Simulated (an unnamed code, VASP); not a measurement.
# TiO2 in VASP and in the unnamed code

```
CELL_PARAMETERS angstrom
3.81800 0.00000 0.00000
0.00000 3.81800 0.00000
0.00000 0.00000 10.06837
ATOMIC_POSITIONS crystal
Ti 0.00000 0.00000 0.00000
Ti 0.00000 0.50000 0.25000
Ti 0.50000 0.50000 0.50000
Ti 0.50000 0.00000 0.75000
O 0.00000 0.50000 0.45214
O 0.00000 0.00000 0.20214
O 0.00000 0.50000 0.04786
O 0.50000 0.50000 0.29786
O 0.50000 0.00000 0.95214
O 0.50000 0.50000 0.70214
O 0.50000 0.00000 0.54786
O 0.00000 0.00000 0.79786
```

Change from the starting cell: strain along c alone, the other axes held, atoms relaxed: +3.0 %.

Alike in both runs: functional PBE; k mesh 6 × 6 × 4; occupations gaussian, width 0.02 eV; no spin polarisation; Hubbard terms Ti d U = 4.0 eV.

The unnamed code relaxed the structure, and its values are those at the end. VASP's run is a single point on that final structure, the one shown.

```csv
,VASP,unnamed code
version,VASP 6.6.1,unnamed code
potentials or method,"VASP PAW PBE potentials, release 64 (Ti_sv, O)","scalar-relativistic, plane waves, PAW"
plane-wave cutoff (eV),520,420
valence electrons in the cell,96,96
```

|  | VASP | unnamed code | unnamed code less VASP |
| --- | --- | --- | --- |
| gap on the k mesh at the Fermi level (eV) | 2.74 | 2.69 | -0.045 |
| least direct gap on the mesh (eV) | 2.74 | 2.71 | -0.034 |
| pressure (GPa) | -0.6 | -4.5 | -3.85 |
| rms of the force components (eV/Å) | 0.059 | 0.001 | -0.0578 |

The programs project onto different local orbitals, so the same U acts differently, and such runs can settle in different states. The unnamed code's warnings: stress scf threshold loose.

Cost of the runs:

- unnamed code: 79 s of wall time on 1 thread of an Intel Xeon Platinum 8259CL (Skylake/Cascade Lake), started by `dft run input.yaml --threads 1 --pin off --max-ram 2560MiB --backend cpu --events-out ev --progress --plain --runs-dir out`.

Each run was timed once on a shared host, so it is rough. The unnamed code's time covers its whole relaxation, of 4 steps. The unnamed code was a development build.
